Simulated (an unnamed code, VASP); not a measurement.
## Hf2ZrSe6 in VASP and in the unnamed code

Contents of INCAR:

```
PREC = Accurate ; ENCUT = 600
EDIFF = 1E-6 ; ISMEAR = 0
SIGMA = 0.02 ; LREAL = False
LASPH = True ; NELM = 80
ALGO = Normal ; ISIF = 3
LWAVE = False ; LCHARG = False
GGA = PE ; IBRION = 2
NSW = 100 ; EDIFFG = -0.01
KPAR = 4
```

KPOINTS

```
regular mesh
0
Gamma
  6 6 6
```

Contents of POSCAR:

```
Hf2ZrSe6
1.0
    3.2748861748      1.8907564146      6.9973253000
   -3.2748861748      1.8907564146      6.9973253000
    0.0000000000     -3.7815128291      6.9973253000
Zr Hf Se
1 2 6
Direct
    0.5000000000      0.5000000000      0.5000000000
    0.8333360000      0.8333360000      0.8333360000
    0.1666640000      0.1666640000      0.1666640000
    0.4248280000      0.0892500000      0.7603930000
    0.0892500000      0.7603930000      0.4248280000
    0.7603930000      0.4248280000      0.0892500000
    0.2396070000      0.5751720000      0.9107500000
    0.9107500000      0.2396070000      0.5751720000
    0.5751720000      0.9107500000      0.2396070000
```

Input for the unnamed code:

```yaml
crystal:
  lattice:
    - [3.2748861748, 1.8907564146, 6.9973253]
    - [-3.2748861748, 1.8907564146, 6.9973253]
    - [0.0, -3.7815128291, 6.9973253]
  atoms:
    - { symbol: Zr, position: [0.5, 0.5, 0.5] }
    - { symbol: Hf, position: [0.833336, 0.833336, 0.833336] }
    - { symbol: Hf, position: [0.166664, 0.166664, 0.166664] }
    - { symbol: Se, position: [0.424828, 0.08925, 0.760393] }
    - { symbol: Se, position: [0.08925, 0.760393, 0.424828] }
    - { symbol: Se, position: [0.760393, 0.424828, 0.08925] }
    - { symbol: Se, position: [0.239607, 0.575172, 0.91075] }
    - { symbol: Se, position: [0.91075, 0.239607, 0.575172] }
    - { symbol: Se, position: [0.575172, 0.91075, 0.239607] }
basis:
  ecutwfc: 420
kpoints:
  mp_grid: { grid: [6, 6, 6] }
hamiltonian:
  xc: pbe
scf:
  occupations: { method: gaussian, width: 0.02 }
output:
  forces: true
  stress: true
  eigenvalues: true
  write_density: true
  write_potential: true
  elf: true
  volumetric_format: npy
relax:
  adjacent_minimum: "off"
  f_tol: 0.01
  max_steps: 80
  cell: { stress_tol: 0.05 }
```

Alike in both runs: task relaxation of cell and atoms; functional PBE; k mesh 6 × 6 × 6; occupations gaussian, width 0.02 eV; no spin polarisation.

```csv
,VASP,unnamed code
version,VASP 6.6.1,unnamed code
potentials or method,"VASP PAW PBE potentials, release 64 (Zr_sv, Hf_pv, Se)","scalar-relativistic, plane waves, PAW"
plane-wave cutoff (eV),600,420
valence electrons in the cell,68,160
```

The unnamed code gave:

- gap on the k mesh at the Fermi level, each at its own relaxed structure (eV): 0.50
- relaxed volume (Å³/atom): 28.89
- relaxed length of the cell vector where the two differ most in proportion (Å): 7.954

Which values does VASP return?

gap on the k mesh at the Fermi level, each at its own relaxed structure (eV): 0.50; relaxed volume (Å³/atom): 28.83; relaxed length of the cell vector where the two differ most in proportion (Å): 7.950.

VASP's potentials hold 68 valence electrons a cell and the unnamed code's 160, so a difference there can come from the potentials and not from the codes.

Spin-orbit coupling is off throughout.

Time and hardware:

|  | VASP | unnamed code |
| --- | --- | --- |
| wall time | not given | 25 s |
| run on | 4 cores (one MPI rank each) | 4 threads |
| processor | virtual AMD Turin | Intel Xeon 6975P-C (Granite Rapids) |
| launch command | `mpirun -np 4 vasp_std > vasp.out` | `dft run input.yaml --threads 4 --pin off --max-ram 8192MiB --backend cpu --events-out ev --progress --plain --runs-dir out` |

Each run was timed once on a host shared with other jobs, which can slow it. The unnamed code's time covers its whole relaxation, of 2 steps. The unnamed code was a development build. These times show the scale of the cost.
